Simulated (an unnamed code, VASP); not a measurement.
# One calculation of MoS2, two programs

```
Mo S
1.0
     3.30680    0.00000    0.00000
    -1.65340    2.86377    0.00000
     0.00000    0.00000   12.74900
Mo S
2 4
Direct
  0.66667 0.33333 0.25014
  0.33333 0.66667 0.74986
  0.33333 0.66667 0.37960
  0.66667 0.33333 0.87931
  0.33333 0.66667 0.12069
  0.66667 0.33333 0.62040
```

Alike in both runs: task single point; functional PBE; dispersion D3(BJ); k mesh 12 × 12 × 4; occupations gaussian, width 0.05 eV; no spin polarisation.

```csv
,VASP,unnamed code
version,VASP 6.6.1,unnamed code
potentials or method,"VASP PAW PBE potentials, release 64 (Mo_sv, S)","scalar-relativistic, plane waves, PAW"
plane-wave cutoff (eV),520,420
valence electrons in the cell,52,52
```

VASP gave:

- gap on the k mesh at the Fermi level (eV): 0.90
- least direct gap on the mesh (eV): 1.40
- pressure (GPa): -16.8
- traceless stress, the component that is largest in VASP (GPa): -1.86
- rms of the force components (eV/Å): 0.934

Q: Which values does the unnamed code return?

A: gap on the k mesh at the Fermi level (eV): 0.89; least direct gap on the mesh (eV): 1.40; pressure (GPa): -16.8; traceless stress, the component that is largest in VASP (GPa): -1.85; rms of the force components (eV/Å): 0.931.

Atom by atom the forces differ by 0.003 eV/Å (rms over components).

Time and hardware:

|  | VASP | unnamed code |
| --- | --- | --- |
| wall time | not given | 4.9 s |
| run on | 1 core | 4 threads |
| processor | Intel Xeon 6975P-C (Granite Rapids) | Arm Neoverse V1 |
| launch command | `mpirun -np 1 vasp_std > vasp.out` | `dft run input.yaml --threads 4 --pin off --max-ram 8192MiB --backend cpu --events-out ev --progress --plain --runs-dir out` |

Each run was timed once on a host shared with other jobs, which can slow it. A run may also have computed things that aren't shown. The unnamed code was a development build. These times show the scale of the cost.
